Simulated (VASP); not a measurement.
# ZnSe (F-43m) in VASP: notebook, part 2 of 2

VASP 6.6.1. Earlier steps stand in the parts before.

## Step 3: Single point, r2SCANh

This run uses another cell than the first one, of 22.76 Å³/atom.

The input, POSCAR:

```
ZnSe
1.0
    0.0000000000      2.8338000000      2.8338000000
    2.8338000000      0.0000000000      2.8338000000
    2.8338000000      2.8338000000      0.0000000000
Se Zn
1 1
Direct
    0.7500000000      0.7500000000      0.7500000000
    0.0000000000      0.0000000000      0.0000000000
```

The input, INCAR.step1:

```
ALGO = Normal ; EDIFF = 1E-5
ENCUT = 520 ; GGA = PE
ISIF = 2 ; ISMEAR = -1
LASPH = T ; LREAL = F
LWAVE = T ; NBANDS = 16
NELM = 100 ; PREC = Accurate
SIGMA = 0.05
```

The input, INCAR.step2:

```
AEXX = 0.1 ; ALGO = Normal
EDIFF = 1E-6 ; ENCUT = 520
ISIF = 2 ; ISMEAR = -1
ISTART = 1 ; LASPH = T
LCHARG = T ; LELF = T
LHFCALC = T ; LMIXTAU = T
LREAL = F ; LVHAR = T
LWAVE = F ; METAGGA = R2SCAN
NBANDS = 16 ; NELM = 100
PREC = Accurate ; PRECFOCK = Normal
SIGMA = 0.05
```

The input, KPOINTS:

```
k-points
0
Gamma
  4 4 4
```

Potentials or basis: VASP PAW PBE potentials, release 64 (Se, Zn).

On the command line:

```bash
$ cat potpaw_PBE.64/Se/POTCAR potpaw_PBE.64/Zn/POTCAR > POTCAR
$ cp INCAR.step1 INCAR
$ mpirun -np 1 vasp_std > vasp.out
$ cp INCAR.step2 INCAR
$ mpirun -np 1 vasp_std > vasp.out
```

OUTCAR:

```text
AEXX = 0.1
   EDIFF = 1E-6
   ENCUT = 520
   ISIF = 2
   ISMEAR = -1
   ISTART = 1
   LASPH = T
   LHFCALC = T
   LREAL = F
   METAGGA = R2SCAN
   NELM = 100
   PREC = Accurate
   PRECFOCK = Normal

 ion  position               nearest neighbor table
   1  0.750  0.750  0.750-   2 2.45   2 2.45   2 2.45   2 2.45
   2  0.000  0.000  0.000-   1 2.45   1 2.45   1 2.45   1 2.45

  LATTYP: Found a face centered cubic cell.
 ALAT       =     5.6676000000

  Lattice vectors:

 A1 = (   0.0000000000,   2.8338000000,   2.8338000000)
 A2 = (   2.8338000000,   0.0000000000,   2.8338000000)
 A3 = (   2.8338000000,   2.8338000000,   0.0000000000)

Analysis of symmetry for initial positions (statically):
=====================================================================
 Subroutine PRICEL returns:
 Original cell was already a primitive cell.

 Routine SETGRP: Setting up the symmetry group for a
 face centered cubic supercell.

 Subroutine GETGRP returns: Found 24 space group operations
 (whereof 24 operations were pure point group operations)
 out of a pool of 48 trial point group operations.

The static configuration has the point symmetry T_d .

[... 150 lines left out ...]

 E-fermi :   2.0510     XC(G=0):  -9.0387

 val. band max:        0.9498388189   @ k =   0.0000   0.0000   0.0000
 cond. band min:       3.4553789622   @ k =   0.0000   0.0000   0.0000
 fundamental gap:      2.5055401433
 Fermi energy:         2.0510453769

 k-point     1 :       0.0000    0.0000    0.0000
  band No.  band energies     occupation
      1     -13.1575      2.00000
      2      -6.4185      2.00000
      3      -6.4185      2.00000
      4      -6.4185      2.00000
      5      -6.0400      2.00000
      6      -6.0400      2.00000
[... 129 lines left out ...]
      3      -6.2159      2.00000
      4      -6.0778      2.00000
      5      -6.0598      2.00000
      6      -5.7252      2.00000
[... 8 lines left out ...]
     15      16.2208      0.00000
     16      16.5887      0.00000

------------------------ aborting loop because EDIFF is reached ----------------------------------------

  FORCE on cell =-STRESS in cart. coord.  units (eV):
  Direction    XX          YY          ZZ          XY          YZ          ZX
  --------------------------------------------------------------------------------------
  -------------------------------------------------------------------------------------
  Total        0.0440810      0.0440810      0.0440810     -0.0000000      0.0000000      0.0000000
  in kB        1.5517579      1.5517579      1.5517579     -0.0000000      0.0000000      0.0000000
  external PRESSURE =       1.5517579 kB  Pullay stress =       0.0000000 kB

 VOLUME and BASIS-vectors are now :
 -----------------------------------------------------------------------------
  energy-cutoff  :      520.00
  volume of cell :       45.51
      direct lattice vectors                 reciprocal lattice vectors
     0.000000000  2.833800000  2.833800000    -0.176441527  0.176441527  0.176441527
     2.833800000  0.000000000  2.833800000     0.176441527 -0.176441527  0.176441527
     2.833800000  2.833800000  0.000000000     0.176441527  0.176441527 -0.176441527

 POSITION                                       TOTAL-FORCE (eV/Angst)
 -----------------------------------------------------------------------------------
      4.25070      4.25070      4.25070        -0.000000     -0.000000     -0.000000
      0.00000      0.00000      0.00000         0.000000      0.000000      0.000000
 -----------------------------------------------------------------------------------
    total drift:                               -0.000107     -0.000070     -0.000067

  FREE ENERGIE OF THE ION-ELECTRON SYSTEM (eV)
  ---------------------------------------------------
  free  energy   TOTEN  =       -23.8683147449 eV

  energy  without entropy=      -23.8683147449  energy(sigma->0) =      -23.86831474
```

OUTCAR.step1:

```text
EDIFF = 1E-5
   ENCUT = 520
   GGA = PE
   ISIF = 2
   ISMEAR = -1
[... 354 lines left out ...]
 -----------------------------------------------------------------------------------
      4.25070      4.25070      4.25070        -0.000000     -0.000000     -0.000000
      0.00000      0.00000      0.00000         0.000000      0.000000      0.000000
 -----------------------------------------------------------------------------------
    total drift:                                0.000001      0.000001      0.000001

  FREE ENERGIE OF THE ION-ELECTRON SYSTEM (eV)
  ---------------------------------------------------
  free  energy   TOTEN  =        -5.9531301882 eV

  energy  without entropy=       -5.9531299766  energy(sigma->0) =       -5.95313008
```

It took 5.3 min on 1 thread of Intel Xeon Platinum 8488C (Sapphire Rapids), shared host; peak memory 0.18 GiB.

What came out:

```yaml
Free_energy: -23.8683 eV
Pressure: 0.2 GPa
Band_gap_on_the_k_mesh: 2.51 eV
```

Caveat: the k points lie up to 0.48 Å⁻¹ apart; the PAW data sets were made with another functional, which shifts forces and pressure a little.

## Step 4: Single point, r2SCANh

This run uses another cell than the first one, of 23.21 Å³/atom.

The input, POSCAR:

```
ZnSe
1.0
    0.0000000000      2.8525674344      2.8525674344
    2.8525674344      0.0000000000      2.8525674344
    2.8525674344      2.8525674344      0.0000000000
Se Zn
1 1
Direct
    0.7500000000      0.7500000000      0.7500000000
    0.0000000000      0.0000000000      0.0000000000
```

The input, INCAR.step1:

```
PREC = Accurate
ENCUT = 520
EDIFF = 1E-5
ISMEAR = -1
SIGMA = 0.05
LREAL = False
LASPH = True
NELM = 60
ALGO = Normal
ISIF = 2
LWAVE = True
LCHARG = False
GGA = PE
NBANDS = 16
```

The input, INCAR.step2:

```
PREC = Accurate
ENCUT = 520
EDIFF = 1E-6
ISMEAR = -1
SIGMA = 0.05
LREAL = False
LASPH = True
NELM = 60
ALGO = Normal
ISIF = 2
LWAVE = False
LCHARG = False
METAGGA = R2SCAN
LHFCALC = True
AEXX = 0.1
LMIXTAU = True
PRECFOCK = Normal
ISTART = 1
NBANDS = 16
```

The input, KPOINTS:

```
regular mesh
0
Gamma
  4 4 4
```

On the command line:

```bash
$ cat potpaw_PBE.64/Se/POTCAR potpaw_PBE.64/Zn/POTCAR > POTCAR
$ cp INCAR.step1 INCAR
$ mpirun -np 1 vasp_std > vasp.out
$ cp INCAR.step2 INCAR
$ mpirun -np 1 vasp_std > vasp.out
```

Run time: 5.2 min. Hardware: 1 thread of Intel Xeon Platinum 8488C (Sapphire Rapids), shared host; peak memory 0.18 GiB.

The run converged. Its results:

```
Free energy            : -23.8653 eV
Pressure               : -1.1 GPa
Band gap on the k mesh : 2.41 eV
```

Levels at points of the mesh, in eV from the valence-band top:
| k point | band 7 | band 8 | band 9 | band 10 | band 11 | band 12 |
| --- | --- | --- | --- | --- | --- | --- |
| (0.00, 0.00, 0.00) | 0.00 | 0.00 | 0.00 | 2.41 | 7.00 | 7.00 |
| (0.50, 0.00, 0.00) | -5.30 | -0.87 | -0.87 | 3.66 | 7.53 | 7.53 |
| (0.50, 0.50, 0.00) | -4.88 | -2.21 | -2.21 | 3.94 | 4.51 | 12.11 |

Caveat: the k points lie up to 0.48 Å⁻¹ apart; the PAW data sets were made with another functional, which shifts forces and pressure a little.

## Step 5: The runs side by side

| cell | gap on the mesh (eV) | pressure (GPa) |
| --- | --- | --- |
| a = 3.981 Å, angles 60.0°, 2 atoms | 2.60 | 1.6 |
| a = 4.008 Å, angles 60.0°, 2 atoms | 2.51 | 0.2 |
| a = 4.034 Å, angles 60.0°, 2 atoms | 2.41 | -1.1 |

Alike in all rows: task single point; level r2SCANh; potentials or basis VASP PAW PBE potentials, release 64 (Se, Zn); no spin polarisation; k mesh 4 × 4 × 4; cutoff (eV) 520; smearing fermi-dirac 0.05 eV.

Caveats: all runs use coarse meshes; the PAW data sets were made with another functional, which shifts forces and pressure a little.

Total energies depend on the potentials used, so only differences within one code and one set of settings carry meaning.
